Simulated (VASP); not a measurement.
MgRe:

```
Mg Re
1.0
     3.78792    0.00000    0.00000
     0.00000    3.78792    0.00000
     0.00000    0.00000    2.89286
Mg Re
1 1
Direct
  0.00000 0.00000 0.50000
  0.50000 0.50000 0.50000
```

The cell was generated, and may not be a known phase.

| Item | Value |
| --- | --- |
| Program | VASP 6.6.1 |
| Task | relaxation of cell and atoms |
| Functional | PBE |
| Potentials or basis | VASP PAW PBE potentials, release 64 (Mg, Re) |
| Cutoff | 600 eV |
| k mesh | 5 × 5 × 7 |
| Occupations | gaussian, width 0.2 eV |
| Spin | no spin polarisation |

At the start: pressure -10.5 GPa; volume 20.75 Å³/atom.

**Question.** Where does the relaxation end?

**Answer.** Over 4 steps the energy falls by 241.8 meV/atom and the volume is 18.43 Å³/atom (-11.2 %); space group P4/mmm (No. 123, to 0.1 Å) before and after.

Step by step:
```
step  energy change (eV)  largest force (eV/Å)  pressure (GPa)  volume (Å³)
   1              0.0000                0.0000          -10.54        41.51
   2             -0.0420                0.0000           18.00        33.43
   3             -0.4823                0.0000           -1.12        37.04
   4             -0.4835                0.0000           -0.48        36.87
```

Final structure:
```yaml
crystal:
  lattice:
    - [3.77113, 0.00000, 0.00000]
    - [0.00000, 3.77113, 0.00000]
    - [0.00000, 0.00000, 2.59232]
  atoms:
    - { symbol: Mg, position: [0.00000, 0.00000, 0.50000] }
    - { symbol: Re, position: [0.50000, 0.50000, 0.50000] }
```

The PBE cell relaxation behind this (2 atoms in its input) took 35 s of wall time on one MPI rank of Intel Xeon 8481C. The command was `mpirun -np 1 vasp_std > vasp.out`. The host was shared with other jobs.
